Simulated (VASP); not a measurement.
# Sn2HO2 in VASP: further runs

Sn2HO2 is run at these levels: PBE+D3(BJ); tasks: single point.

Everything below comes from runs of VASP 6.6.1. Logs are shortened: lines on timing, memory, paths and dates and some standing lists are left out, and cuts for length are marked.

**1. The cell of the first run**

The cell holds a slab with vacuum, 5 atoms: a = 3.820 Å, b = 3.820 Å, c = 19.363 Å, α = 90.00°, β = 90.00°, γ = 90.00°.

**2. Single point, PBE+D3(BJ), collinear spin**

The input, INCAR:

```
ALGO = Normal
DIPOL = 0.5 0.5 0.311
EDIFF = 1E-6
ENCUT = 520
GGA = PE
GGA_COMPAT = False
IDIPOL = 3
ISIF = 2
ISMEAR = 0
ISPIN = 2
IVDW = 12
LASPH = True
LCHARG = False
LDIPOL = True
LORBIT = 11
LREAL = False
LWAVE = False
MAGMOM = 0 0 0 0 1
NBANDS = 32
NELM = 200
NELMDL = -8
PREC = Accurate
SIGMA = 0.05
```

The input, KPOINTS:

```
k-points
0
Gamma
  7 7 1
```

The input, POSCAR:

```
Sn2HO2
1.0
    3.8201629938      0.0000000000      0.0000000000
    0.0000000000      3.8201629938      0.0000000000
    0.0000000000      0.0000000000     19.3630415395
Sn O H
2 2 1
Direct
    0.7500000000      0.2500000000      0.2065791158
    0.2500000000      0.7500000000      0.3286178737
    0.2500000000      0.2500000000      0.2675984948
    0.7500000000      0.7500000000      0.2675984948
    0.7500000000      1.2500000000      0.4835522106
```

Potentials or basis: VASP PAW PBE potentials, release 64 (Sn_d, O, H).

Launch:

```sh
$ cat potpaw_PBE.64/Sn_d/POTCAR potpaw_PBE.64/O/POTCAR potpaw_PBE.64/H/POTCAR > POTCAR
$ mpirun -np 1 vasp_std > vasp.out
```

OUTCAR:

```text
EDIFF = 1E-6
   ENCUT = 520
   GGA = PE
   ISIF = 2
   ISMEAR = 0
   ISPIN = 2
   IVDW = 12
   LASPH = True
   LORBIT = 11
   LREAL = False
   NELM = 200
   NELMDL = -8
   PREC = Accurate
 IVDW          = 12

 ion  position               nearest neighbor table
   1  0.750  0.250  0.207-   3 2.25   4 2.25   4 2.25   3 2.25   2 3.59   2 3.59   2 3.59   2 3.59

   2  0.250  0.750  0.329-   3 2.25   4 2.25   3 2.25   4 2.25   1 3.59   1 3.59   1 3.59   1 3.59

   3  0.250  0.250  0.268-   2 2.25   2 2.25   1 2.25   1 2.25
   4  0.750  0.750  0.268-   2 2.25   2 2.25   1 2.25   1 2.25
   5  0.750  0.250  0.484-

  LATTYP: Found a simple tetragonal cell.
 ALAT       =     3.8201629938
 C/A-ratio  =     5.0686427702

  Lattice vectors:

 A1 = (   3.8201629938,   0.0000000000,   0.0000000000)
 A2 = (   0.0000000000,   3.8201629938,   0.0000000000)
 A3 = (   0.0000000000,   0.0000000000,  19.3630415395)

Analysis of symmetry for initial positions (statically):
=====================================================================
 Subroutine PRICEL returns:
 Original cell was already a primitive cell.

 Routine SETGRP: Setting up the symmetry group for a
 simple tetragonal supercell.

 Subroutine GETGRP returns: Found  8 space group operations
 (whereof  2 operations were pure point group operations)
 out of a pool of 16 trial point group operations.

The static configuration has the point symmetry C_1h.
 The point group associated with its full space group is C_4v.

Analysis of symmetry for dynamics (positions and initial velocities):
=====================================================================
 Subroutine PRICEL returns:
 Original cell was already a primitive cell.

 Routine SETGRP: Setting up the symmetry group for a
 simple tetragonal supercell.

 Subroutine GETGRP returns: Found  8 space group operations
 (whereof  2 operations were pure point group operations)
 out of a pool of 16 trial point group operations.

The dynamic configuration has the point symmetry C_1h.
 The point group associated with its full space group is C_4v.

Analysis of structural, dynamic, and magnetic symmetry:
=====================================================================
 Subroutine PRICEL returns:
 Original cell was already a primitive cell.

 Routine SETGRP: Setting up the symmetry group for a
 simple tetragonal supercell.

 Subroutine GETGRP returns: Found  8 space group operations
 (whereof  2 operations were pure point group operations)
 out of a pool of 16 trial point group operations.

The overall configuration has the point symmetry C_1h.
 The point group associated with its full space group is C_4v.

 Subroutine INISYM returns: Found  8 space group operations
 (whereof  2 operations are pure point group operations),
 and found     1 'primitive' translations

----------------------------------------------------------------------------------------

                                     Primitive cell

  volume of cell :     282.5774

  direct lattice vectors                    reciprocal lattice vectors
     3.820162994  0.000000000  0.000000000     0.261768935  0.000000000  0.000000000
     0.000000000  3.820162994  0.000000000     0.000000000  0.261768935  0.000000000
     0.000000000  0.000000000 19.363041539     0.000000000  0.000000000  0.051644779

  length of vectors
     3.820162994  3.820162994 19.363041539     0.261768935  0.261768935  0.051644779

  position of ions in fractional coordinates (direct lattice)
     0.750000000  0.250000000  0.206579116
     0.250000000  0.750000000  0.328617874
     0.250000000  0.250000000  0.267598495
     0.750000000  0.750000000  0.267598495
     0.750000000  0.250000000  0.483552211

  ion indices of the primitive-cell ions
   primitive index   ion index
                 1           1
[... 36 lines left out ...]
  0.428571  0.000000  0.000000      4.000000
  0.142857  0.142857  0.000000      4.000000
  0.285714  0.142857  0.000000      8.000000
  0.428571  0.142857  0.000000      8.000000
  0.285714  0.285714  0.000000      4.000000
  0.428571  0.285714  0.000000      8.000000
  0.428571  0.428571  0.000000      4.000000
   k-points           NKPTS =     10   k-points in BZ     NKDIM =     10   number of bands    NBANDS=     32
   number of dos      NEDOS =    301   number of ions     NIONS =      5
   total plane-waves  NPLWV = 112896
   dimension x,y,z NGX =    28 NGY =   28 NGZ =  144
   dimension x,y,z NGXF=    56 NGYF=   56 NGZF=  288
   ions per type =               2   2   1
   NGX,Y,Z   is equivalent  to a cutoff of  12.19, 12.19, 12.36 a.u.
   NGXF,Y,Z  is equivalent  to a cutoff of  24.37, 24.37, 24.73 a.u.
 SYSTEM =  unknown system
   PREC   = accura    normal or accurate (medium, high low for compatibility)
   ISTART =      0    job   : 0-new  1-cont  2-samecut
   ICHARG =      2    charge: 1-file 2-atom 10-const
   ISPIN  =      2    spin polarized calculation?
   LNONCOLLINEAR =      F non collinear calculations
   LSORBIT =      F    spin-orbit coupling
   LASPH  =      T    aspherical Exc in radial PAW
   ENCUT  =  520.0 eV  38.22 Ry    6.18 a.u.   7.10  7.10 36.00*2*pi/ulx,y,z
   NELM   =    200;   NELMIN=  2; NELMDL= -8     # of ELM steps
   EDIFF  = 0.1E-05   stopping-criterion for ELM
   LREAL  =      F    real-space projection
   EDIFFG = 0.1E-04   stopping-criterion for IOM
   NSW    =      0    number of steps for IOM
   IBRION =     -1    ionic relax: 0-MD 1-quasi-New 2-CG
   NFREE  =      0    steps in history (QN), initial steepest desc. (CG)
   ISIF   =      2    stress and relaxation
   ISYM   =      2    0-nonsym 1-usesym 2-fastsym
   POTIM  = 0.5000    time-step for ionic-motion
   TEBEG  =    0.0;   TEEND  =   0.0 temperature during run
   PSTRESS=    0.0 pullay stress
   NELECT =      41.0000    total number of electrons
   NUPDOWN=      -1.0000    fix difference up-down
   EMIN   =  10.00;   EMAX   =-10.00  energy-range for DOS
   EFERMI =   0.00;   METHOD = LEGACY
   ISMEAR =     0;   SIGMA  =   0.05  broadening in eV -4-tet -1-fermi 0-gaus
   EFERMI_NEDOS =   21; number of points for ismear=-14 and -15
   IALGO  =     38    algorithm
   IMIX   =      4    mixing-type and parameters
     AMIX     =   0.40;   BMIX     =  1.00
     AMIX_MAG =   1.60;   BMIX_MAG =  1.00
  volume/ion in A,a.u.               =      56.52       381.39
  Fermi-wavevector in a.u.,A,eV,Ry     =   0.860248  1.625633 10.068673  0.740027
  Thomas-Fermi vector in A             =   1.977724
   LORBIT       =     11    0 simple, 1 ext, 2 COOP (PROOUT), +10 PAW based schemes
   GGA     = PE    functional components
   LHFCALC =     F    Hartree Fock is set to
   AEXX    =    0.0000 exact exchange contribution
   IVDW    =    12    specifies the selected vdW correction
   LEPSILON=     F    determine dielectric tensor
   LRPA    =     F    only Hartree local field effects (RPA)
 spin polarized calculation
 Gauss-broadening in eV      SIGMA  =   0.05
  energy-cutoff  :      520.00
  volume of cell :      282.58
 maximum number of plane-waves:      7644
   NGX = 15   NGY = 15   NGZ = 73

 dipolmoment           0.000000      0.000000     -0.000100 electrons x Angstroem

 number of electron      40.9999982 magnetization       0.9999999

 dipolmoment           0.000000      0.000000      0.003073 electrons x Angstroem

 Free energy of the ion-electron system (eV)
  ---------------------------------------------------
  ext. energy  EPLUGINS =         0.00000000
  ---------------------------------------------------
  free energy    TOTEN  =       -23.71609252 eV

  energy without entropy =      -23.71609252  energy(sigma->0) =      -23.71609252

 E-fermi :  -2.1307     XC(G=0):  -3.5717

 val. band max:       -2.4191150548   @ k =   0.1429   0.1429   0.0000
 cond. band min:      -0.1177096829   @ k =   0.0000   0.0000   0.0000
 fundamental gap:      2.3014053720
 Fermi energy:        -2.1307464345

 spin component 1

 k-point     1 :       0.0000    0.0000    0.0000
  band No.  band energies     occupation
      1     -23.0853      1.00000
      2     -22.7242      1.00000
      3     -22.6864      1.00000
      4     -22.6864      1.00000
      5     -22.6710      1.00000
      6     -22.6413      1.00000
[... 339 lines left out ...]
     31       5.5914      0.00000
     32       6.4519      0.00000
 Fermi energy:        -2.1307464345

 spin component 2

 k-point     1 :       0.0000    0.0000    0.0000
  band No.  band energies     occupation
      1     -23.0823      1.00000
      2     -22.7220      1.00000
      3     -22.6842      1.00000
      4     -22.6842      1.00000
      5     -22.6687      1.00000
      6     -22.6391      1.00000
[... 339 lines left out ...]
     31       6.6811      0.00000
     32       6.7753      0.00000

------------------------ aborting loop because EDIFF is reached ----------------------------------------

 vacuum level on the upper side and lower side of the slab       (xc-potential included)        -0.115        -0.160

 Edisp (eV)   -0.59012

 E8    (eV) :    -0.2595

  FORCE on cell =-STRESS in cart. coord.  units (eV):
  Direction    XX          YY          ZZ          XY          YZ          ZX
  --------------------------------------------------------------------------------------
  -------------------------------------------------------------------------------------
  Total       0.03691     0.03691    -0.03936     0.00000    -0.00000     0.00000
  in kB       0.20926     0.20926    -0.22317     0.00000    -0.00000     0.00000
  external pressure =        0.07 kB  Pullay stress =        0.00 kB

 VOLUME and BASIS-vectors are now :
 -----------------------------------------------------------------------------
  energy-cutoff  :      520.00
  volume of cell :      282.58
      direct lattice vectors                 reciprocal lattice vectors
     3.820162994  0.000000000  0.000000000     0.261768935  0.000000000  0.000000000
     0.000000000  3.820162994  0.000000000     0.000000000  0.261768935  0.000000000
     0.000000000  0.000000000 19.363041539     0.000000000  0.000000000  0.051644779

 POSITION                                       TOTAL-FORCE (eV/Angst)
 -----------------------------------------------------------------------------------
      2.86512      0.95504      4.00000         0.000000     -0.000000     -0.087121
      0.95504      2.86512      6.36304        -0.000000      0.000000      0.142717
      0.95504      0.95504      5.18152        -0.000000      0.000000     -0.000476
      2.86512      2.86512      5.18152        -0.000000      0.000000     -0.000476
      2.86512      0.95504      9.36304        -0.000000     -0.000000     -0.054644
 -----------------------------------------------------------------------------------
    total drift:                                0.000000      0.000000      0.000101

  FREE ENERGIE OF THE ION-ELECTRON SYSTEM (eV)
  ---------------------------------------------------
  free  energy   TOTEN  =       -24.3062085414 eV

  energy  without entropy=      -24.3062085414  energy(sigma->0) =      -24.30620854

 vacuum level on the upper side and lower side of the slab         2.871         2.819

 total charge

# of ion       s       p       d       tot
------------------------------------------
    1        1.281   0.763  10.054  12.098
    2        1.280   0.760  10.055  12.095
    3        1.576   3.430   0.000   5.006
    4        1.576   3.430   0.000   5.006
    5        0.379   0.000   0.000   0.379
--------------------------------------------------
tot          6.092   8.382  20.109  34.583

 magnetization (x)

# of ion       s       p       d       tot
------------------------------------------
    1        0.000   0.000   0.000   0.000
    2        0.014  -0.000   0.000   0.013
    3        0.000   0.006   0.000   0.006
    4        0.000   0.006   0.000   0.006
    5        0.376   0.000   0.000   0.376
--------------------------------------------------
tot          0.390   0.011   0.000   0.402
```

It took 7.9 min on 1 thread of Oxide Virtual Turin-like, shared host; peak memory 0.44 GiB.

Results:

- Free energy: -24.3062 eV
- Largest force: 0.143 eV/Å
- Band gap on the k mesh: 2.30 eV (least direct gap 2.32 eV)
- Net moment: 1.00 μB per cell
- Site moments: Sn +0.00, +0.01; O +0.01; H +0.38 μB
- Valence electrons inside the program's atomic spheres: Sn 12.10; O 5.01; H 0.38
- Dispersion energy per atom: -0.118 eV

Forces in eV/Å, atoms in the order of the input:
```
Sn   0.000  0.000 -0.087
Sn   0.000  0.000  0.143
O    0.000  0.000  0.000
O    0.000  0.000  0.000
H    0.000  0.000 -0.055
```

Levels at points of the mesh, in eV from the valence-band top:
Spin up:
```csv
k point,band 17,band 18,band 19,band 20,band 21,band 22,band 23,band 24,band 25,band 26
"(0.00, 0.00, 0.00)",-2.59,-2.17,-1.76,-1.76,-0.01,3.05,3.36,4.98,5.29,5.53
```
Spin down:
```csv
k point,band 17,band 18,band 19,band 20,band 21,band 22,band 23,band 24
"(0.00, 0.00, 0.00)",-2.15,-1.75,-1.75,-0.19,2.30,3.05,4.07,5.17
```

Caveat: spin-orbit coupling is left out, which moves the levels of the heavy elements.

**3. Single point, PBE+D3(BJ), collinear spin**

The input, INCAR:

```
SYSTEM = Sn2HO2
ALGO = Normal
DIPOL = 0.5 0.5 0.311
EDIFF = 1E-6
ENCUT = 520
GGA = PE
GGA_COMPAT = .False.
IDIPOL = 3
ISIF = 2
ISMEAR = 0
ISPIN = 2
IVDW = 12
LASPH = .True.
LCHARG = .False.
LDIPOL = .True.
LORBIT = 11
LREAL = .False.
LWAVE = .False.
MAGMOM = 0 0 0 0 1
NBANDS = 32
NELM = 200
NELMDL = -8
PREC = Accurate
SIGMA = 0.05
```

The input, KPOINTS:

```
k-points
0
Gamma
  7 7 1
  0 0 0
```

POSCAR is that of step 2.

Potentials or basis: VASP PAW PBE potentials, release 64 (Sn_d, O, H).

Launch:

```sh
$ cat potpaw_PBE.64/Sn_d/POTCAR potpaw_PBE.64/O/POTCAR potpaw_PBE.64/H/POTCAR > POTCAR
$ mpirun -np 1 vasp_std > vasp.out
```

OUTCAR:

```text
SYSTEM = Sn2HO2
   EDIFF = 1E-6
   ENCUT = 520
   GGA = PE
   ISIF = 2
   ISMEAR = 0
   ISPIN = 2
   IVDW = 12
   LASPH = .True.
   LORBIT = 11
   LREAL = .False.
   NELM = 200
   NELMDL = -8
   PREC = Accurate
 IVDW          = 12

 ion  position               nearest neighbor table
   1  0.750  0.250  0.207-   3 2.25   4 2.25   4 2.25   3 2.25   2 3.59   2 3.59   2 3.59   2 3.59

   2  0.250  0.750  0.329-   3 2.25   4 2.25   3 2.25   4 2.25   1 3.59   1 3.59   1 3.59   1 3.59

   3  0.250  0.250  0.268-   2 2.25   2 2.25   1 2.25   1 2.25
   4  0.750  0.750  0.268-   2 2.25   2 2.25   1 2.25   1 2.25
   5  0.750  0.250  0.484-
[... 933 lines left out ...]

 POSITION                                       TOTAL-FORCE (eV/Angst)
 -----------------------------------------------------------------------------------
      2.86512      0.95504      4.00000         0.000000     -0.000000     -0.087121
      0.95504      2.86512      6.36304        -0.000000      0.000000      0.142717
      0.95504      0.95504      5.18152        -0.000000      0.000000     -0.000476
      2.86512      2.86512      5.18152        -0.000000      0.000000     -0.000476
      2.86512      0.95504      9.36304        -0.000000     -0.000000     -0.054644
 -----------------------------------------------------------------------------------
    total drift:                                0.000000      0.000000      0.000101

  FREE ENERGIE OF THE ION-ELECTRON SYSTEM (eV)
  ---------------------------------------------------
  free  energy   TOTEN  =       -24.3062085414 eV

  energy  without entropy=      -24.3062085414  energy(sigma->0) =      -24.30620854

 vacuum level on the upper side and lower side of the slab         2.871         2.819

 total charge

# of ion       s       p       d       tot
------------------------------------------
    1        1.281   0.763  10.054  12.098
    2        1.280   0.760  10.055  12.095
    3        1.576   3.430   0.000   5.006
    4        1.576   3.430   0.000   5.006
    5        0.379   0.000   0.000   0.379
--------------------------------------------------
tot          6.092   8.382  20.109  34.583

 magnetization (x)

# of ion       s       p       d       tot
------------------------------------------
    1        0.000   0.000   0.000   0.000
    2        0.014  -0.000   0.000   0.013
    3        0.000   0.006   0.000   0.006
    4        0.000   0.006   0.000   0.006
    5        0.376   0.000   0.000   0.376
--------------------------------------------------
tot          0.390   0.011   0.000   0.402
```

stdout:

```text
POSCAR found type information on POSCAR SnO H
 POSCAR found :  3 types and       5 ions
 scaLAPACK will be used
 LDA part: xc-table for (Slater+PW92), standard interpolation
 POSCAR, INCAR and KPOINTS ok, starting setup
 FFT: planning ... GRIDC
 FFT: planning ... GRID_SOFT
 FFT: planning ... GRID
 WAVECAR not read
 entering main loop
```

Run time: 8 min. Hardware: 1 thread of Oxide Virtual Turin-like, shared host; peak memory 0.44 GiB.

Results:

* Free energy: -24.3062 eV
* Largest force: 0.143 eV/Å
* Band gap on the k mesh: 2.30 eV (least direct gap 2.32 eV)
* Net moment: 1.00 μB per cell
* Site moments: Sn +0.00, +0.01; O +0.01; H +0.38 μB
* Valence electrons inside the program's atomic spheres: Sn 12.10; O 5.01; H 0.38
* Dispersion energy per atom: -0.118 eV

Forces on the atoms (eV/Å):
```
Sn   0.000  0.000 -0.087
Sn   0.000  0.000  0.143
O    0.000  0.000  0.000
O    0.000  0.000  0.000
H    0.000  0.000 -0.055
```

Levels at points of the mesh, in eV from the valence-band top:
Spin up:
| k point | band 18 | band 19 | band 20 | band 21 | band 22 | band 23 | band 24 | band 25 |
| --- | --- | --- | --- | --- | --- | --- | --- | --- |
| (0.00, 0.00, 0.00) | -2.17 | -1.76 | -1.76 | -0.01 | 3.05 | 3.36 | 4.98 | 5.29 |
Spin down:
| k point | band 16 | band 17 | band 18 | band 19 | band 20 | band 21 | band 22 | band 23 | band 24 | band 25 |
| --- | --- | --- | --- | --- | --- | --- | --- | --- | --- | --- |
| (0.00, 0.00, 0.00) | -3.80 | -2.15 | -1.75 | -1.75 | -0.19 | 2.30 | 3.05 | 4.07 | 5.17 | 5.54 |

Caveat: spin-orbit coupling is left out, which moves the levels of the heavy elements.
